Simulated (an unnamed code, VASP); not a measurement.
# One calculation of NbAl4F3, two programs

```xyz
8
Lattice="2.8409 -4.0859 -0.0084 2.8409 4.0859 -0.0084 -0.9017 0.0000 5.8047" Properties=species:S:1:pos:R:3 pbc="T T T"
Al    3.1218   -2.0406    1.8724
Al    3.1218    2.0406    1.8724
Al    1.7266    0.0000    0.5999
Al    4.5460    0.0000    3.6759
Nb    4.5378    0.0000    1.0022
F     0.5148    0.0000    4.5806
F     3.8359    1.2109    4.7959
F     3.8359   -1.2109    4.7959
```

Alike in both runs: functional PBE; k mesh 8 × 8 × 6; occupations gaussian, width 0.1 eV; no spin polarisation.

The unnamed code relaxed the structure, and its values are those at the end. VASP's run is a single point on that final structure, the one shown.

|  | VASP | unnamed code |
| --- | --- | --- |
| version | VASP 6.6.1 | unnamed code |
| potentials or method | VASP PAW PBE potentials, release 64 (Al, Nb_sv, F) | scalar-relativistic, plane waves, PAW |
| plane-wave cutoff (eV) | 520 | 420 |
| valence electrons in the cell | 46 | 46 |

The unnamed code gave:

- gap on the k mesh at the Fermi level (eV): none
- pressure (GPa): 0.0
- rms of the force components (eV/Å): 0.002

Task: Estimate VASP's values.

Result: gap on the k mesh at the Fermi level (eV): none; pressure (GPa): -0.1; rms of the force components (eV/Å): 0.026.

A gap of «none» marks a metal or a gap that the smearing closes.

How long it took:

- unnamed code: 7.5 min of wall time on 1 thread of an Arm Neoverse V1, started by `dft run input.yaml --threads 1 --pin off --max-ram 2560MiB --backend cpu --events-out ev --progress --plain --runs-dir out`.

Each run was timed once on a shared host, so it is rough. The unnamed code's time covers its whole relaxation, of 10 steps. The unnamed code was a development build.
